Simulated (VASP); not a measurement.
# Zn (Im-3m) in VASP: a series of runs

Zn is run at these levels: PBE; tasks: single point, relaxation of cell and atoms.

All numbers are computed with VASP 6.6.1; they aren't measurements. Logs are shortened: lines on timing, memory, paths and dates and some standing lists are left out, and cuts for length are marked.

## Step 1: The cell of the first run

It takes space group Im-3m (No. 229, cubic). Conventional cell: a = 3.069 Å, b = 3.069 Å, c = 3.069 Å, α = 90.00°, β = 90.00°, γ = 90.00°. Zn (site symmetry m-3m) has 14 Zn at 2.66 to 3.07 Å within 3.5 Å.

## Step 2: Single point, PBE (volume scaled by 0.9405)

Input file INCAR:

```
SYSTEM = Zn
PREC     = Accurate       ! precision mode
ENCUT    = 520            ! plane-wave cutoff, eV
EDIFF    = 1E-6           ! SCF threshold, eV
ISMEAR   = -1             ! smearing method
SIGMA    = 0.05           ! smearing width, eV
LREAL    = .FALSE.        ! projectors in reciprocal space
LASPH    = .TRUE.         ! aspherical terms in the spheres
NELM     = 100            ! most SCF steps
ALGO     = Normal         ! electronic algorithm
ISIF     = 2              ! what is computed and relaxed
LWAVE    = .FALSE.        ! write WAVECAR
LCHARG   = .FALSE.        ! write CHGCAR
GGA      = PE             ! functional
NBANDS   = 12             ! bands
```

Input file KPOINTS:

```
Automatic mesh
0
G
  17 17 17
  0 0 0
```

Input file POSCAR:

```
Zn
1.0
   -1.5346895980      1.5346895980      1.5346895980
    1.5346895980     -1.5346895980      1.5346895980
    1.5346895980      1.5346895980     -1.5346895980
Zn
1
Direct
    0.0000000000      0.0000000000      0.0000000000
```

Potentials or basis: VASP PAW PBE potentials, release 64 (Zn).

Started as:

```console
$ cat potpaw_PBE.64/Zn/POTCAR > POTCAR
$ mpirun -np 1 vasp_std > vasp.out
```

OUTCAR:

```text
SYSTEM = Zn
   PREC = Accurate
   ENCUT = 520
   EDIFF = 1E-6
   ISMEAR = -1
   LREAL = .FALSE.
   LASPH = .TRUE.
   NELM = 100
   ISIF = 2
   GGA = PE

 ion  position               nearest neighbor table
   1  0.000  0.000  0.000-

  LATTYP: Found a body centered cubic cell.
 ALAT       =     3.0693791960

  Lattice vectors:

 A1 = (  -1.5346895980,   1.5346895980,   1.5346895980)
 A2 = (   1.5346895980,  -1.5346895980,   1.5346895980)
 A3 = (   1.5346895980,   1.5346895980,  -1.5346895980)

Analysis of symmetry for initial positions (statically):
=====================================================================
 Subroutine PRICEL returns:
 Original cell was already a primitive cell.

 Routine SETGRP: Setting up the symmetry group for a
 body centered cubic supercell.

 Subroutine GETGRP returns: Found 48 space group operations
 (whereof 48 operations were pure point group operations)
 out of a pool of 48 trial point group operations.

The static configuration has the point symmetry O_h .

Analysis of symmetry for dynamics (positions and initial velocities):
=====================================================================
 Subroutine PRICEL returns:
 Original cell was already a primitive cell.

 Routine SETGRP: Setting up the symmetry group for a
 body centered cubic supercell.

 Subroutine GETGRP returns: Found 48 space group operations
 (whereof 48 operations were pure point group operations)
 out of a pool of 48 trial point group operations.

The dynamic configuration has the point symmetry O_h .

 Subroutine INISYM returns: Found 48 space group operations
 (whereof 48 operations are pure point group operations),
 and found     1 'primitive' translations

----------------------------------------------------------------------------------------

                                     Primitive cell

  volume of cell :      14.4584

  direct lattice vectors                    reciprocal lattice vectors
    -1.534689598  1.534689598  1.534689598     0.000000000  0.325798781  0.325798781
     1.534689598 -1.534689598  1.534689598     0.325798781  0.000000000  0.325798781
     1.534689598  1.534689598 -1.534689598     0.325798781  0.325798781  0.000000000

  length of vectors
     2.658160358  2.658160358  2.658160358     0.460749054  0.460749054  0.460749054

  position of ions in fractional coordinates (direct lattice)
     0.000000000  0.000000000  0.000000000

  ion indices of the primitive-cell ions
   primitive index   ion index
                 1           1

----------------------------------------------------------------------------------------

 KPOINTS: Automatic mesh

Automatic generation of k-mesh.
 Grid dimensions read from file:
 generate k-points for:   17   17   17

 Generating k-lattice:

  Cartesian coordinates                     Fractional coordinates (reciprocal lattice)
     0.000000000  0.019164634  0.019164634     0.058823529  0.000000000  0.000000000
     0.019164634  0.000000000  0.019164634     0.000000000  0.058823529  0.000000000
     0.019164634  0.019164634  0.000000000     0.000000000  0.000000000  0.058823529

  Length of vectors
     0.027102886  0.027102886  0.027102886

  Shift w.r.t. Gamma in fractional coordinates (k-lattice)
     0.000000000  0.000000000  0.000000000

 Subroutine IBZKPT returns following result:
 ===========================================

 Found    165 irreducible k-points:

 Following reciprocal coordinates:
            Coordinates               Weight
  0.000000  0.000000  0.000000      1.000000
  0.058824  0.000000  0.000000     12.000000
  0.117647  0.000000  0.000000     12.000000
  0.176471  0.000000  0.000000     12.000000
  0.235294  0.000000  0.000000     12.000000
  0.294118  0.000000  0.000000     12.000000
[... 16 lines left out ...]
  0.411765  0.117647  0.000000     48.000000
  0.176471  0.176471  0.000000     24.000000
 [... further k-points ...]
   k-points           NKPTS =    165   k-points in BZ     NKDIM =    165   number of bands    NBANDS=     12
   number of dos      NEDOS =    301   number of ions     NIONS =      1
   total plane-waves  NPLWV =   8000
   dimension x,y,z NGX =    20 NGY =   20 NGZ =   20
   dimension x,y,z NGXF=    40 NGYF=   40 NGZF=   40
   ions per type =               1
   NGX,Y,Z   is equivalent  to a cutoff of  12.51, 12.51, 12.51 a.u.
   NGXF,Y,Z  is equivalent  to a cutoff of  25.02, 25.02, 25.02 a.u.
 SYSTEM =  Zn
   PREC   = accura    normal or accurate (medium, high low for compatibility)
   ISTART =      0    job   : 0-new  1-cont  2-samecut
   ICHARG =      2    charge: 1-file 2-atom 10-const
   ISPIN  =      1    spin polarized calculation?
   LNONCOLLINEAR =      F non collinear calculations
   LSORBIT =      F    spin-orbit coupling
   LASPH  =      T    aspherical Exc in radial PAW
   ENCUT  =  520.0 eV  38.22 Ry    6.18 a.u.   4.94  4.94  4.94*2*pi/ulx,y,z
   NELM   =    100;   NELMIN=  2; NELMDL= -5     # of ELM steps
   EDIFF  = 0.1E-05   stopping-criterion for ELM
   LREAL  =      F    real-space projection
   EDIFFG = 0.1E-04   stopping-criterion for IOM
   NSW    =      0    number of steps for IOM
   IBRION =     -1    ionic relax: 0-MD 1-quasi-New 2-CG
   NFREE  =      0    steps in history (QN), initial steepest desc. (CG)
   ISIF   =      2    stress and relaxation
   ISYM   =      2    0-nonsym 1-usesym 2-fastsym
   POTIM  = 0.5000    time-step for ionic-motion
   TEBEG  =    0.0;   TEEND  =   0.0 temperature during run
   PSTRESS=    0.0 pullay stress
   NELECT =      12.0000    total number of electrons
   NUPDOWN=      -1.0000    fix difference up-down
   EMIN   =  10.00;   EMAX   =-10.00  energy-range for DOS
   EFERMI =   0.00;   METHOD = LEGACY
   ISMEAR =    -1;   SIGMA  =   0.05  broadening in eV -4-tet -1-fermi 0-gaus
   EFERMI_NEDOS =   21; number of points for ismear=-14 and -15
   IALGO  =     38    algorithm
   IMIX   =      4    mixing-type and parameters
     AMIX     =   0.40;   BMIX     =  1.00
     AMIX_MAG =   1.60;   BMIX_MAG =  1.00
  volume/ion in A,a.u.               =      14.46        97.57
  Fermi-wavevector in a.u.,A,eV,Ry     =   1.538490  2.907325 32.204333  2.366952
  Thomas-Fermi vector in A             =   2.644851
   LORBIT       =      0    0 simple, 1 ext, 2 COOP (PROOUT), +10 PAW based schemes
   GGA     = PE    functional components
   LHFCALC =     F    Hartree Fock is set to
   AEXX    =    0.0000 exact exchange contribution
   IVDW    =     0    specifies the selected vdW correction
   LEPSILON=     F    determine dielectric tensor
   LRPA    =     F    only Hartree local field effects (RPA)
 non-spin polarized calculation
  energy-cutoff  :      520.00
  volume of cell :       14.46
 maximum number of plane-waves:       402
   NGX =  9   NGY =  9   NGZ =  9

 number of electron      11.9999995 magnetization

 Free energy of the ion-electron system (eV)
  ---------------------------------------------------
  ext. energy  EPLUGINS =         0.00000000
  ---------------------------------------------------
  free energy    TOTEN  =        -1.01169548 eV

  energy without entropy =       -1.00890500  energy(sigma->0) =       -1.01030024

 E-fermi :   3.6286     XC(G=0): -11.8342

 val. band max:        3.5988428337   @ k =   0.3529   0.2941  -0.0000
 cond. band min:       3.6311041228   @ k =  -0.4706  -0.4706   0.1765
 fundamental gap:      0.0322612891
 Fermi energy:         3.6286197505

 k-point     1 :       0.0000    0.0000    0.0000
  band No.  band energies     occupation
      1      -7.3061      2.00000
      2      -4.3727      2.00000
      3      -4.3727      2.00000
      4      -4.3727      2.00000
      5      -3.8144      2.00000
      6      -3.8144      2.00000
      7      23.6688      0.00000
      8      23.6688      0.00000
      9      23.6688      0.00000
     10      24.8773      0.00000
     11      24.8773      0.00000
     12      24.8773      0.00000

 k-point     2 :       0.0588    0.0000    0.0000
  band No.  band energies     occupation
      1      -7.1916      2.00000
      2      -4.3844      2.00000
      3      -4.3703      2.00000
      4      -4.3440      2.00000
      5      -3.8256      2.00000
      6      -3.8137      2.00000
      7      21.8411      0.00000
      8      22.7393      0.00000
      9      23.0516      0.00000
     10      24.0199      0.00000
     11      24.0752      0.00000
     12      24.7006      0.00000

 k-point     3 :       0.1176    0.0000    0.0000
  band No.  band energies     occupation
      1      -6.8539      2.00000
      2      -4.4178      2.00000
      3      -4.3620      2.00000
      4      -4.2609      2.00000
      5      -3.8529      2.00000
      6      -3.8114      2.00000
      7      18.7281      0.00000
      8      21.1964      0.00000
      9      21.7145      0.00000
     10      22.9245      0.00000
     11      23.3444      0.00000
     12      24.9791      0.00000
[... 286 lines left out ...]
 k-point    23 :       0.4118    0.1176    0.0000
  band No.  band energies     occupation
      1      -5.0045      2.00000
      2      -4.6777      2.00000
      3      -3.8704      2.00000
      4      -3.8467      2.00000
      5      -3.5732      2.00000
      6       0.7925      2.00000
      7       3.3851      1.98479
      8      12.3931      0.00000
      9      15.7606      0.00000
     10      21.1981      0.00000
     11      24.5042      0.00000
     12      29.5294      0.00000

 k-point    24 :       0.1765    0.1765    0.0000
  band No.  band energies     occupation
      1      -4.9965      2.00000
      2      -4.4875      2.00000
      3      -4.3954      2.00000
      4      -3.9271      2.00000
      5      -3.7744      2.00000
      6      -3.1384      2.00000
      7      11.8433      0.00000
      8      12.1104      0.00000
      9      17.2051      0.00000
     10      23.1585      0.00000
     11      24.0764      0.00000
     12      27.9663      0.00000

 [... further k-points ...]
[... 5 lines left out ...]
  --------------------------------------------------------------------------------------
  -------------------------------------------------------------------------------------
  Total        0.4512763      0.4512763      0.4512763      0.0000000     -0.0000000      0.0000000
  in kB       50.0070806     50.0070806     50.0070806      0.0000000     -0.0000000      0.0000000
  external PRESSURE =      50.0070806 kB  Pullay stress =       0.0000000 kB

 VOLUME and BASIS-vectors are now :
 -----------------------------------------------------------------------------
  energy-cutoff  :      520.00
  volume of cell :       14.46
      direct lattice vectors                 reciprocal lattice vectors
    -1.534689598  1.534689598  1.534689598     0.000000000  0.325798781  0.325798781
     1.534689598 -1.534689598  1.534689598     0.325798781  0.000000000  0.325798781
     1.534689598  1.534689598 -1.534689598     0.325798781  0.325798781  0.000000000

 POSITION                                       TOTAL-FORCE (eV/Angst)
 -----------------------------------------------------------------------------------
      0.00000      0.00000      0.00000         0.000000      0.000000      0.000000
 -----------------------------------------------------------------------------------
    total drift:                                0.000000     -0.000000      0.000000

  FREE ENERGIE OF THE ION-ELECTRON SYSTEM (eV)
  ---------------------------------------------------
  free  energy   TOTEN  =        -1.0116954806 eV

  energy  without entropy=       -1.0089049958  energy(sigma->0) =       -1.01030024
```

Wall time 15 s (1 thread of Intel Xeon Platinum 8259CL at 2.50GHz (Skylake/Cascade Lake), shared host); peak memory 0.14 GiB.

Results:

- Free energy: -1.0117 eV
- Pressure: 5.0 GPa
- Band gap on the k mesh: zero (band 6 reaches 7.34 eV, above the bottom of band 7 at 2.76 eV)

Levels at points of the mesh, in eV from the Fermi level:
```
           k point  band 3  band 4  band 5  band 6  band 7  band 8  band 9  band 10
(0.00, 0.00, 0.00)   -8.00   -8.00   -7.44   -7.44   20.04   20.04   20.04    21.25
```

(Part 1 of 2 ends here.)
